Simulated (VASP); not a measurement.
A run of VASP 6.6.1 is set up as follows.

Contents of INCAR:

```
PREC = Accurate
ENCUT = 500
EDIFF = 1E-6
ISMEAR = 0
SIGMA = 0.2
LREAL = F
LASPH = T
NELM = 120
ALGO = Normal
ISIF = 2
LWAVE = F
LCHARG = F
GGA = PE
NBANDS = 31
GGA_COMPAT = F
```

KPOINTS

```
regular mesh
0
Gamma
  3 3 3
```

The input POSCAR:

```
Hf4Te
1.0
    5.2348923682      0.0000000000      0.0000000000
    0.0000000000      5.2348923682      0.0000000000
    0.0000000000      0.0000000000      5.2348923682
Hf Te
4 1
Direct
    0.6971124119      0.6971124119      0.6971124119
    0.3028875881      0.3028875881      0.6971124119
    0.3028875881      0.6971124119      0.3028875881
    0.6971124119      0.3028875881      0.3028875881
    0.0000000000      0.0000000000      0.0000000000
```

Potentials or basis: VASP PAW PBE potentials, release 64 (Hf_pv, Te).

Command:

```console
$ cat potpaw_PBE.64/Hf_pv/POTCAR potpaw_PBE.64/Te/POTCAR > POTCAR
$ mpirun -np 1 vasp_std > vasp.out
```

Problem. Estimate the largest force.

Solution. 0.055 eV/Å.

Problem. Estimate the band gap on the k mesh.

Solution. Zero (bands 23 and 24 overlap by 0.08 eV).

Problem. Estimate the pressure.

Solution. -0.6 GPa.

Forces in eV/Å, atoms in the order of the input:
```
Hf  -0.032 -0.032 -0.032
Hf   0.032  0.032 -0.032
Hf   0.032 -0.032  0.032
Hf  -0.032  0.032  0.032
Te   0.000  0.000  0.000
```

Caveat: the k points lie up to 0.40 Å⁻¹ apart; spin-orbit coupling is left out, which moves the levels of the heavy elements.

Timing: the PBE single point behind this (5 atoms in its input) took 13 s (wall time) on one MPI rank of Intel Xeon 8481C. The host was shared with other jobs.
